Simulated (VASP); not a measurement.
Runs of VASP 6.6.1 on Be. The structure is that of space group P6_3/mmc (No. 194), or close to it. The cells are those of the table. 

```csv
cell,gap on the mesh (eV),pressure (GPa)
"a = 2.242, b = 2.242, c = 3.781 Å, angles 90.0, 90.0, 120.0°, 2 atoms",none,-4.2
"a = 2.414, b = 2.414, c = 3.781 Å, angles 90.0, 90.0, 120.0°, 2 atoms",none,(a)
"a = 2.357, b = 2.357, c = 3.601 Å, angles 90.0, 90.0, 120.0°, 2 atoms",none,-9.1
"a = 2.242, b = 2.242, c = 3.691 Å, angles 90.0, 90.0, 120.0°, 2 atoms",none,-1.9
"a = 2.357, b = 2.357, c = 3.511 Å, angles 90.0, 90.0, 120.0°, 2 atoms",none,(b)
```

Alike in all rows: task single point; level PBE; potentials or basis VASP PAW PBE potentials, release 64 (Be); no spin polarisation; k mesh 24 × 24 × 14; cutoff (eV) 600; smearing gaussian 0.15 eV.

Question: Fill in the values left out.

Answer: (a) -16.8; (b) -6.2.

Caveats: the stress differs along the axes, from -17 to 2 GPa (at least some runs); the cell stands under tension (at least some runs); the stress differs along the axes, from -11 to -5 GPa (at least some runs); the stress differs along the axes, from -12 to 3 GPa (at least some runs); the stress differs along the axes, from -11 to 3 GPa (at least some runs).

A gap of «none» marks levels without a gap at the run's occupations.

Run times: 5 timed runs behind this (PBE single point; inputs of 2 atoms) needed 28 to 60 s of wall time each (median 45 s), on one MPI rank of Intel Xeon (Emerald Rapids) or Intel Xeon 8481C. Launch command: `mpirun -np 1 vasp_std > vasp.out`. The hosts were shared with other jobs.
